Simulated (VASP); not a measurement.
Wanted: the native input for a VASP 6.6.1 run.

| Item | Value |
| --- | --- |
| Task | single point |
| Functional | LDA |
| Potentials or basis | VASP PAW LDA potentials, release 64 (Cs_sv, H) |
| Cutoff | 500 eV |
| k mesh | 6 × 6 × 6 |
| Occupations | fermi-dirac, width 0.02 eV |
| Spin | no spin polarisation |
| Dipole correction | no |
| Further INCAR settings | ALGO = Normal; EDIFF = 1e-06; NBANDS = 12 |

The structure of CsH lies in POSCAR:

```
CsH
1.0
    0.0000000000      2.7950995344      2.7950995344
    2.7950995344      0.0000000000      2.7950995344
    2.7950995344      2.7950995344      0.0000000000
Cs H
1 1
Direct
    0.0000000000      0.0000000000      0.0000000000
    0.5000000000      0.5000000000      0.5000000000
```

One way to write it, as run:

INCAR

```
SYSTEM = CsH
PREC = Accurate
ENCUT = 500
EDIFF = 1E-6
ISMEAR = -1
SIGMA = 0.02
LREAL = .FALSE.
LASPH = .TRUE.
NELM = 120
ALGO = Normal
ISIF = 2
LWAVE = .FALSE.
LCHARG = .FALSE.
GGA = CA
NBANDS = 12
GGA_COMPAT = .FALSE.
```

KPOINTS

```
Automatic mesh
0
G
  6 6 6
  0 0 0
```

Potentials or basis: VASP PAW LDA potentials, release 64 (Cs_sv, H).

The run is started by

```console
$ cat potpaw_LDA.64/Cs_sv/POTCAR potpaw_LDA.64/H/POTCAR > POTCAR
$ mpirun -np 1 vasp_std > vasp.out
```

It gave:

* Pressure: 5.3 GPa
* Band gap on the k mesh: 1.14 eV

Caveat: the cell stands under pressure; spin-orbit coupling is left out, which moves the levels of the heavy elements.

It took 8.9 s on 1 thread of Intel(R) Xeon(R) Processor (Emerald Rapids), with other jobs on the host, peak memory 0.15 GiB.
